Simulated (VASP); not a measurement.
A run of VASP 6.6.1 is set up as follows.

File INCAR:

```
SYSTEM = Si7O16
PREC = Accurate
ENCUT = 520
EDIFF = 1E-6
ISMEAR = -1
SIGMA = 0.01
LREAL = .False.
LASPH = .True.
NELM = 200
ALGO = Normal
ISIF = 2
LWAVE = .False.
LCHARG = .True.
ISPIN = 2
MAGMOM = 0.043 0.043 0.043 0.043 0.043 0.043 0.043 0.043 0.043 0.043 0.043 0.043 0.043 0.043 0.043 0.043 0.043 0.043 0.043 0.043 0.043 0.043 0.043
LORBIT = 11
NUPDOWN = 1.0
GGA = PE
LELF = .True.
LVHAR = .True.
NBANDS = 83
NELECT = 127.0
GGA_COMPAT = .False.
```

Contents of KPOINTS:

```
Automatic mesh
0
Gamma
  1 1 1
  0 0 0
```

Contents of POSCAR:

```
Si7O16
1.0
    0.0000000000      5.0813926900      7.0944098900
    5.0813926900      0.0000000000      7.0944098900
    5.0813926900      5.0813926900      0.0000000000
Si O
7 16
Direct
    0.2730688389      0.2301792192      0.4513599201
    0.7498185981      0.7620579592      0.9154378614
    0.5244153183      0.4818173509     -0.2275510348
    0.5753140736      0.1794725941      0.6118750236
    0.4371617053      0.8261227875      0.3636242698
    0.9284634071      0.3171676090      0.8613864539
   -0.0070114169      0.0038621769      0.3095768933
    0.1490043995      0.2157894368      0.6985657968
    0.5771351872      0.7805735087      0.1348257300
    0.4706998010      0.3320523783      0.7690111177
    0.9818714891      0.8289946998      0.3175740375
    0.4228314990      0.2838918336      0.4547411021
    0.9245367329      0.7728613858      0.9086571508
    0.1998486472      0.9239391130      0.3734650441
    0.7712915291      0.3136583285      0.8009416140
   -0.0235393797      0.1748642985      0.0890060776
    0.5407758336      0.6045349288      0.5247391404
    0.4409793910     -0.0172268807      0.4246413685
    0.8299886197      0.5542726722      0.8532955746
    0.3849203412      0.6218282272      0.9388574911
    0.7916878088      0.1519110393      0.4780747137
    0.1346521937      0.3683542656      0.2835449679
    0.6034579417      0.9627529444      0.7454230478
```

Potentials or basis: VASP PAW PBE potentials, release 64 (Si, O).

Run with:

```sh
$ cat potpaw_PBE.64/Si/POTCAR potpaw_PBE.64/O/POTCAR > POTCAR
$ mpirun -np 1 vasp_gam > vasp.out
```

(1) Estimate the largest force.

Results:

(1) 0.163 eV/Å.

Caveat: the k points lie up to 0.98 Å⁻¹ apart, too coarse for converged energies, forces and pressures; the cell carries a net charge on a neutralising background, which shifts energy and pressure; the total moment is fixed, so each spin has its own Fermi level and the state may be an excited one.

Time and hardware: the PBE single point behind this (23 atoms in its input) took 8.9 min (wall time) on one MPI rank of Intel Xeon 8259CL. The host was shared with other jobs, which can slow a run.
